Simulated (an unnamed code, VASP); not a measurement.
Ba: VASP beside the unnamed code

```
CELL_PARAMETERS angstrom
3.95491 0.00000 0.00000
0.00000 3.95491 0.00000
0.00000 0.00000 3.95491
ATOMIC_POSITIONS crystal
Ba 0.00000 0.00000 0.00000
```

Change from the starting cell: volume scaled by 1, crystal datasets.

Alike in both runs: task single point; functional PBE; k mesh 9 × 9 × 9; occupations fermi-dirac, width 0.08 eV; no spin polarisation.

```csv
,VASP,unnamed code
version,VASP 6.6.1,unnamed code
potentials or method,"VASP PAW PBE potentials, release 64 (Ba_sv), cutoff 500 eV","all-electron PAW with datasets made for the crystal, scalar-relativistic"
```

```csv
,VASP,unnamed code,unnamed code less VASP
pressure (GPa),0.1,0.0,-0.12
```

The unnamed code ran all-electron here, and VASP with PAW potentials.

Spin-orbit coupling is off throughout.

Time and hardware:

|  | VASP | unnamed code |
| --- | --- | --- |
| wall time | not given | 2.4 s |
| run on | 1 core | 1 thread |
| processor | AMD EPYC 7R13 (Zen 3) | Arm Neoverse V2 |
| launch command | `mpirun -np 1 vasp_std > vasp.out` | `dft run input.yaml --threads 1 --pin off --max-ram 2048MiB --backend cpu --events-out ev --progress --plain --runs-dir out` |

Each run was timed once on a host shared with other jobs, which can slow it. A time includes anything else that the run computed. The unnamed code was a development build.
